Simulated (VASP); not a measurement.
Runs of VASP 6.6.1 on CsB. The structure is that of space group Pm-3m (No. 221), or close to it. The cells are those of the table. The cell was generated, and may not be a known phase.

```csv
task,cell,k mesh,gap on the mesh (eV),pressure (GPa)
single point,"a = 4.007 Å, 2 atoms",14 × 14 × 14,none,0.1
single point,"a = 3.988 Å, 2 atoms",6 × 6 × 6,none,(a)
relaxation of cell and atoms,"relaxed from a = 3.458 Å, 2 atoms",6 × 6 × 6,none,-0.1
single point,"a = 3.458 Å, 2 atoms",6 × 6 × 6,none,14.7
```

Alike in all rows: level PBE; potentials or basis VASP PAW PBE potentials, release 64 (Cs_sv, B); no spin polarisation; cutoff (eV) 500; smearing gaussian 0.1 eV.

Question: Fill in the values left out.

Answer: (a) 0.4.

Caveats: spin-orbit coupling is left out, which moves the levels of the heavy elements; the cell stands under pressure (at least some runs).

A k mesh can miss the band edges, and the runs leave out spin-orbit coupling on Cs.

A gap of «none» marks levels without a gap at the run's occupations.

Wall time of the runs with 2 atoms in the input: PBE single point (3 runs), 6.9 to 59 s each; PBE cell relaxation, 35 s. They ran on one MPI rank of Intel Xeon (Emerald Rapids) or Intel Xeon 8481C. This isn't a like-for-like benchmark. The hosts were shared with other jobs, which can slow a run.
